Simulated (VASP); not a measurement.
Here is a VASP 6.6.1 calculation.

Contents of INCAR:

```
SYSTEM = VSi2
PREC = Accurate ; ENCUT = 520
EDIFF = 1E-7 ; ISMEAR = 0
SIGMA = 0.1 ; LREAL = .FALSE.
LASPH = .TRUE. ; NELM = 100
ALGO = Normal ; ISIF = 2
LWAVE = .FALSE. ; LCHARG = .FALSE.
GGA = PS ; NBANDS = 42
```

File KPOINTS:

```
Automatic mesh
0
G
  12 12 6
  0 0 0
```

Contents of POSCAR:

```
VSi2
1.0
    4.6823822888      0.0000000000      0.0000000000
   -2.3411911444      4.0550620123      0.0000000000
    0.0000000000      0.0000000000      6.4861474038
V Si
3 6
Direct
    0.5000000000      0.0000000000      0.0000000000
    0.5000000000      0.5000000000      0.6666666667
    0.0000000000      0.5000000000      0.3333333333
    0.1626554278      0.3253108556      0.0000000000
    0.8373445722      0.1626554278      0.6666666667
    0.6746891444      0.8373445722      0.3333333333
    0.8373445722      0.6746891444      0.0000000000
    0.1626554278      0.8373445722      0.6666666667
    0.3253108556      0.1626554278      0.3333333333
```

Potentials or basis: VASP PAW PBE potentials, release 64 (V_sv, Si).

Command:

```console
$ cat potpaw_PBE.64/V_sv/POTCAR potpaw_PBE.64/Si/POTCAR > POTCAR
$ mpirun -np 1 vasp_std > vasp.out
```

**Question.** Predict the pressure.

**Answer.** -14.2 GPa.

**Question.** What does it give for the band gap on the k mesh?

**Answer.** Zero (an odd number of electrons rules out a gap without spin polarisation).

Caveat: the cell stands under tension; the PAW data sets were made with another functional, which shifts forces and pressure a little; an odd number of electrons without spin polarisation forces a metal; a magnetic or distorted state may lie lower.

Cost: the PBEsol single point behind this (9 atoms in its input) needed 3.8 min of wall time on one MPI rank of Intel Xeon 8481C. The host was shared with other jobs, which can slow a run.
